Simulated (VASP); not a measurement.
HfO2:

```
CELL_PARAMETERS angstrom
0.00000 2.52918 2.52918
2.52918 0.00000 2.52918
2.52918 2.52918 0.00000
ATOMIC_POSITIONS crystal
Hf 0.00000 0.00000 0.00000
O 0.25000 0.25000 0.25000
O 0.75000 0.75000 0.75000
```

Base run:

- Program: VASP 6.6.1
- Functional: PBE
- Potentials or basis: VASP PAW PBE potentials, release 64 (Hf_pv, O)
- Cutoff: 600 eV
- k mesh: 6 × 6 × 6
- Occupations: gaussian, width 0.01 eV
- Spin: no spin polarisation

Its results: band gap on the k mesh 3.82 eV, direct; pressure 1.9 GPa.

After a change of settings the same cell gave: band gap on the k mesh 4.32 eV, direct; pressure -4.3 GPa. Which change was it?
A. k mesh from 6 × 6 × 6 to 4 × 4 × 4
B. functional from PBE to LDA; potentials or basis from VASP PAW PBE potentials, release 64 (Hf_pv, O) to VASP PAW LDA potentials, release 64 (Hf_pv, O)
C. functional from PBE to r2SCAN; cutoff from 600 eV to 660 eV; k mesh from 6 × 6 × 6 to 4 × 4 × 4
D. functional from PBE to PBEsol

C.

Caveats: some runs use coarse meshes; spin-orbit coupling is left out, which moves the levels of the heavy elements; the PAW data sets were made with another functional, which shifts forces and pressure a little (some runs).

Wall times with 3 atoms in the input: LDA single point, 6.2 s; PBE single point (3 runs), 5.1 to 18 s each; PBEsol single point, 7.9 s; r2SCAN single point, 22 s. They ran on one MPI rank of Intel Xeon 6975P-C (Granite Rapids). Launch command: `mpirun -np 1 vasp_std > vasp.out`. Each time covers all that its run computed. The hosts were shared with other jobs.
